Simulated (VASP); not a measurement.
Here is a VASP 6.6.1 calculation.

The input INCAR:

```
SYSTEM = ZrS2
PREC = Accurate
ENCUT = 400
EDIFF = 1E-6
ISMEAR = 0
SIGMA = 0.02
LREAL = .FALSE.
LASPH = .TRUE.
NELM = 120
ALGO = Normal
ISIF = 2
LWAVE = .FALSE.
LCHARG = .FALSE.
LDIPOL = .TRUE.
IDIPOL = 3
DIPOL = 0.5 0.5 0.500
GGA = PE
IVDW = 12
NBANDS = 19
GGA_COMPAT = .FALSE.
NELMDL = -8
```

KPOINTS

```
regular mesh
0
G
  9 9 1
  0 0 0
```

File POSCAR:

```
ZrS2
1.0
    3.8320000000      0.0000000000      0.0000000000
   -1.9160000000      3.3186093473      0.0000000000
    0.0000000000      0.0000000000     32.0000000000
Zr S
1 2
Direct
    0.0000000000      0.0000000000      0.5000000000
    0.3333333333      0.6666666667      0.5475625000
    0.6666666667      0.3333333333      0.4524375000
```

Potentials or basis: VASP PAW PBE potentials, release 64 (Zr_sv, S).

Run with:

```bash
$ cat potpaw_PBE.64/Zr_sv/POTCAR potpaw_PBE.64/S/POTCAR > POTCAR
$ mpirun -np 1 vasp_std > vasp.out
```

Problem. Predict the largest force.

Solution. 1.354 eV/Å.

Problem. Estimate the band gap on the k mesh.

Solution. 1.20 eV (least direct gap 1.64 eV).

Forces on the atoms (eV/Å):
```
Zr   0.000  0.000  0.000
S    0.000  0.000 -1.354
S    0.000  0.000  1.354
```

The PBE+D3(BJ) single point behind this (3 atoms in its input) took 2.5 min on one MPI rank of Intel Xeon (Emerald Rapids). The host was shared with other jobs.
